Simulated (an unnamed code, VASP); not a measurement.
## Ti: VASP beside the unnamed code

```
CELL_PARAMETERS angstrom
4.57715 0.00000 0.00000
-2.28858 3.96393 0.00000
0.00000 0.00000 2.72365
ATOMIC_POSITIONS crystal
Ti 0.00000 0.00000 0.00000
Ti 0.33333 0.66667 0.50000
Ti 0.66667 0.33333 0.50000
```

Alike in both runs: task single point; functional PBEsol; k mesh 12 × 12 × 18; occupations gaussian, width 0.15 eV; no spin polarisation.

|  | VASP | unnamed code |
| --- | --- | --- |
| version | VASP 6.6.1 | unnamed code |
| potentials or method | VASP PAW PBE potentials, release 64 (Ti_sv) | scalar-relativistic, plane waves, PAW |
| plane-wave cutoff (eV) | 550 | 420 |
| valence electrons in the cell | 36 | 36 |

```csv
,VASP,unnamed code,unnamed code less VASP
gap on the k mesh at the Fermi level (eV),none,none,-
pressure (GPa),0.0,0.3,+0.24
"traceless stress, the component that is largest in VASP (GPa)",5.48,5.51,+0.023
```

VASP's potentials were made for PBE, not for PBEsol. A gap of «none» marks a metal or a gap that the smearing closes. The functional is the same, so the differences come from potentials, cutoffs and numerics.

Cost of the runs:

- unnamed code: 7 s of wall time on 1 thread of an Intel Xeon Platinum 8488C (Sapphire Rapids), started by `dft run input.yaml --threads 1 --pin off --max-ram 2560MiB --backend cpu --events-out ev --progress --plain --runs-dir out`.

Each run was timed once on a shared host, so it is rough. A time includes anything else that the run computed. The unnamed code was a development build.
